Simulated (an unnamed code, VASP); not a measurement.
**SiGeH2: VASP beside the unnamed code**

```
Si Ge H
1.0
     3.93426   -0.07869    0.00000
    -2.03527    3.44651    0.00000
     0.00000    0.00000   31.10520
Si Ge H
1 1 2
Direct
  0.33657 0.66684 0.33266
  0.66302 0.33316 0.30941
  0.33718 0.66689 0.38058
  0.66323 0.33312 0.26010
```

Change from the starting cell: shear_xy strain -4.0%.

Alike in both runs: task single point; functional r2SCAN; k mesh 12 × 12 × 1; no spin polarisation.

|  | VASP | unnamed code |
| --- | --- | --- |
| version | VASP 6.6.1 | unnamed code |
| potentials or method | VASP PAW PBE potentials, release 64 (Si, Ge_d, H) | plane waves, PAW |
| plane-wave cutoff (eV) | 450 | 500 |
| occupations | gaussian, width 0.01 eV | fixed |
| valence electrons in the cell | 20 | 20 |

|  | VASP | unnamed code | unnamed code less VASP |
| --- | --- | --- | --- |
| gap on the k mesh at the Fermi level (eV) | 1.94 | 1.94 | +0.002 |
| rms of the force components (eV/Å) | 0.015 | 0.001 | -0.0140 |

VASP's potentials were made for PBE, not for r2SCAN. Atom by atom the forces differ by 0.015 eV/Å (rms over components). The unnamed code's warnings: xc potential rough in thin density.

How long it took:

|  | VASP | unnamed code |
| --- | --- | --- |
| wall time | not given | 88 s |
| run on | 1 core | 4 threads |
| processor | Intel Xeon 8259CL | Arm Neoverse N1 |
| launch command | `mpirun -np 1 vasp_std > vasp.out` | `dft run input.yaml --threads 4 --pin off --max-ram 5529MiB --backend cpu --events-out ev --progress --plain --runs-dir out` |

Each run was timed once on a host shared with other jobs, which can slow it. A run may also have computed things that aren't shown. The unnamed code was a development build.
